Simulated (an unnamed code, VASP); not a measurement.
# Two plane-wave programs on TaN

File INCAR:

```
SYSTEM = TaN
PREC     = Accurate       ! precision mode
ENCUT    = 520            ! plane-wave cutoff, eV
EDIFF    = 1E-6           ! SCF threshold, eV
ISMEAR   = 0              ! smearing method
SIGMA    = 0.15           ! smearing width, eV
LREAL    = .False.        ! projectors in reciprocal space
LASPH    = .True.         ! aspherical terms in the spheres
NELM     = 100            ! most SCF steps
ALGO     = Normal         ! electronic algorithm
ISIF     = 2              ! what is computed and relaxed
LWAVE    = .False.        ! write WAVECAR
LCHARG   = .False.        ! write CHGCAR
GGA      = PS             ! functional
NBANDS   = 24             ! bands
```

The input KPOINTS:

```
Automatic mesh
0
Gamma
  18 18 8
  0 0 0
```

POSCAR

```
TaN
1.0
    3.0769174700      0.0000000000      0.0000000000
   -1.5384587350      2.6646886944      0.0000000000
    0.0000000000      0.0000000000      6.7286031235
Ta N
2 2
Direct
    0.3333333333      0.6666666667      0.0301041378
    0.6666666667      0.3333333333      0.5301041378
    0.3333333333      0.6666666667      0.3548958622
    0.6666666667      0.3333333333      0.8548958622
```

Input for the unnamed code:

```yaml
crystal:
  lattice:
    - [3.07691747, 0.0, 0.0]
    - [-1.538458735, 2.6646886944, 0.0]
    - [0.0, 0.0, 6.7286031235]
  atoms:
    - { symbol: Ta, position: [0.3333333333, 0.6666666667, 0.0301041378] }
    - { symbol: Ta, position: [0.6666666667, 0.3333333333, 0.5301041378] }
    - { symbol: "N", position: [0.3333333333, 0.6666666667, 0.3548958622] }
    - { symbol: "N", position: [0.6666666667, 0.3333333333, 0.8548958622] }
basis:
  ecutwfc: 520.0
kpoints:
  mp_grid: { grid: [18, 18, 8] }
hamiltonian:
  xc: pbesol
  pseudopotentials: { kind: paw, paw: { folder: soft_1 } }
scf:
  occupations: { method: gaussian, width: 0.15 }
output:
  forces: true
  stress: true
  eigenvalues: true
```

Alike in both runs: task single point; functional PBEsol; k mesh 18 × 18 × 8; occupations gaussian, width 0.15 eV; no spin polarisation.

|  | VASP | unnamed code |
| --- | --- | --- |
| version | VASP 6.6.1 | unnamed code |
| potentials or method | VASP PAW PBE potentials, release 64 (Ta_pv, N) | scalar-relativistic, plane waves, PAW |
| plane-wave cutoff (eV) | 520 | 520 |
| valence electrons in the cell | 32 | 36 |

|  | VASP | unnamed code | unnamed code less VASP |
| --- | --- | --- | --- |
| gap on the k mesh at the Fermi level (eV) | 0.02 | 0.03 | +0.007 |
| least direct gap on the mesh (eV) | 0.41 | 0.40 | -0.008 |
| pressure (GPa) | -19.9 | -20.3 | -0.46 |
| traceless stress, the component that is largest in VASP (GPa) | -26.95 | -27.07 | -0.128 |
| rms of the force components (eV/Å) | 0.574 | 0.561 | -0.0128 |

VASP's potentials were made for PBE, not for PBEsol, and the unnamed code warns of the same on its side. Atom by atom the forces differ by 0.013 eV/Å (rms over components). VASP's potentials hold 32 valence electrons a cell and the unnamed code's 36, so a difference there can come from the potentials and not from the codes.

Spin-orbit coupling is off throughout.

Time and hardware:

- unnamed code: 21 s of wall time on 2 threads of an Arm Neoverse N1, started by `dft run input.yaml --threads 2 --pin off --max-ram 4096MiB --backend cpu --events-out ev --progress --plain --runs-dir out`.

Each run was timed once on a shared host, so it is rough. A run may also have computed things that aren't shown. The unnamed code was a development build.
